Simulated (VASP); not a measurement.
Input of a VASP 6.6.1 run:

File INCAR:

```
SYSTEM = Li
PREC = Accurate
ENCUT = 750
EDIFF = 1E-7
ISMEAR = -1
SIGMA = 0.05
LREAL = .False.
LASPH = .True.
NELM = 120
ALGO = Normal
ISIF = 3
LWAVE = .False.
LCHARG = .False.
IBRION = 2
NSW = 80
EDIFFG = -0.01
GGA_COMPAT = .False.
NELMIN = 4
```

File KPOINTS:

```
Automatic mesh
0
Gamma
  8 8 8
  0 0 0
```

The input POSCAR:

```
Li
1.0
    1.5505000000      0.8951815900      7.5883000000
   -1.5505000000      0.8951815900      7.5883000000
    0.0000000000     -1.7903631800      7.5883000000
Li
3
Direct
    0.0000000000      0.0000000000      0.0000000000
    0.2220000000      0.2220000000      0.2220000000
    0.7780000000      0.7780000000      0.7780000000
```

Potentials or basis: VASP PAW LDA potentials, release 64 (Li_sv).

Command:

```console
$ cat potpaw_LDA.64/Li_sv/POTCAR > POTCAR
$ mpirun -np 1 vasp_std > vasp.out
```

Estimate the relaxed volume.

18.89 Å³/atom.

Estimate the relaxed cell.

a = 7.406 Å, b = 7.406 Å, c = 7.406 Å, α = 23.49°, β = 23.49°, γ = 23.49°.

What does it give for the band gap on the k mesh?

Zero (an odd number of electrons rules out a gap without spin polarisation).

What does it give for the space group after relaxing (to 0.1 Å)?

R-3m (No. 166).

Final structure:
```yaml
crystal:
  lattice:
    - [1.50737, 0.87028, 7.19850]
    - [-1.50737, 0.87028, 7.19850]
    - [0.00000, -1.74056, 7.19850]
  atoms:
    - { symbol: Li, position: [0.00000, 0.00000, 0.00000] }
    - { symbol: Li, position: [0.22216, 0.22216, 0.22216] }
    - { symbol: Li, position: [0.77784, 0.77784, 0.77784] }
```

LDA usually gives volumes a few per cent too small. Zero-point motion and thermal expansion aren't in these numbers.

The LDA cell relaxation behind this (3 atoms in its input) took 17 min of wall time on one MPI rank of Intel Xeon 8481C. The host was shared with other jobs, which can slow a run.
